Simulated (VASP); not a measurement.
Set up this calculation in VASP 6.6.1, as the native input.

| Item | Value |
| --- | --- |
| Task | single point |
| Functional | slater exchange, lda correlation |
| Potentials or basis | VASP PAW PBE potentials, release 64 (V_sv, K_sv) |
| Cutoff | 400 eV |
| k mesh | 7 × 7 × 4 |
| Occupations | fermi-dirac, width 0.0984 eV |
| Spin | no spin polarisation |
| Dipole correction | no |
| k mesh for the DOS | 11 × 11 × 6 |
| Occupations for the DOS | tetrahedron |
| Further INCAR settings | ALGO = Normal; EDIFF = 1e-06 |

Crystal: KV2.

```
CELL_PARAMETERS angstrom
2.87515 4.97991 0.00000
-2.87515 4.97991 0.00000
0.00000 0.00000 9.38712
ATOMIC_POSITIONS crystal
V 0.00000 0.00000 0.00000
V 0.00000 0.00000 0.50000
V 0.83300 0.83300 0.25000
V 0.16700 0.66600 0.75000
V 0.33400 0.83300 0.25000
V 0.16700 0.16700 0.75000
V 0.83300 0.33400 0.25000
V 0.66600 0.16700 0.75000
K 0.33330 0.33340 0.06300
K 0.66660 0.66670 0.56300
K 0.33330 0.33340 0.43700
K 0.66670 0.66670 0.93700
```

The input as run:

POSCAR

```
KV2
1.0
    2.8751530000      4.9799110000      0.0000000000
   -2.8751530000      4.9799110000      0.0000000000
    0.0000000000      0.0000000000      9.3871210000
V K
8 4
Direct
    0.0000000000      0.0000000000      0.0000000000
    0.0000000000      0.0000000000      0.5000000000
    0.8330000000      0.8330000000      0.2500000000
    0.1670000000      0.6660000000      0.7500000000
    0.3340000000      0.8330000000      0.2500000000
    0.1670000000      0.1670000000      0.7500000000
    0.8330000000      0.3340000000      0.2500000000
    0.6660000000      0.1670000000      0.7500000000
    0.3333000000      0.3334000000      0.0630000000
    0.6666000000      0.6667000000      0.5630000000
    0.3333000000      0.3334000000      0.4370000000
    0.6667000000      0.6667000000      0.9370000000
```

INCAR.step1

```
ALGO = Normal ; EDIFF = 1E-6
ENCUT = 400 ; GGA = LIBXC
GGA_COMPAT = F ; ISIF = 2
ISMEAR = -1 ; KPAR = 4
LASPH = T ; LCHARG = T
LIBXC1 = LDA_X ; LIBXC2 = LDA_C_PW
LMAXMIX = 4 ; LORBIT = 11
LREAL = F ; LWAVE = F
NBANDS = 82 ; NEDOS = 2001
NELM = 120 ; PREC = Accurate
SIGMA = 0.0984
```

KPOINTS.step1

```
k-points
0
Gamma
  7 7 4
```

INCAR.step2

```
ALGO = Normal ; EDIFF = 1E-6
ENCUT = 400 ; GGA = LIBXC
GGA_COMPAT = F ; ICHARG = 11
ISIF = 2 ; ISMEAR = -5
KPAR = 4 ; LASPH = T
LCHARG = F ; LIBXC1 = LDA_X
LIBXC2 = LDA_C_PW ; LMAXMIX = 4
LORBIT = 11 ; LREAL = F
LWAVE = F ; NEDOS = 2001
NELM = 120 ; PREC = Accurate
SIGMA = 0.0984
```

KPOINTS.step2

```
k-points
0
Gamma
  11 11 6
```

Potentials or basis: VASP PAW PBE potentials, release 64 (V_sv, K_sv).

Run with:

```sh
$ cat potpaw_PBE.64/V_sv/POTCAR potpaw_PBE.64/K_sv/POTCAR > POTCAR
$ cp INCAR.step1 INCAR
$ cp KPOINTS.step1 KPOINTS
$ mpirun -np 4 vasp_std > vasp.out
$ cp INCAR.step2 INCAR
$ cp KPOINTS.step2 KPOINTS
$ mpirun -np 4 vasp_std > vasp.out
```

It gave:

```
Valence electrons inside the program's atomic spheres : V 11.39, 11.38 (each value once); K 7.57
```

Wall time 12 min on 4 MPI ranks on Intel(R) Xeon(R) 6975P-C (Granite Rapids), with other jobs on the host, peak memory 1.8 GiB a rank.
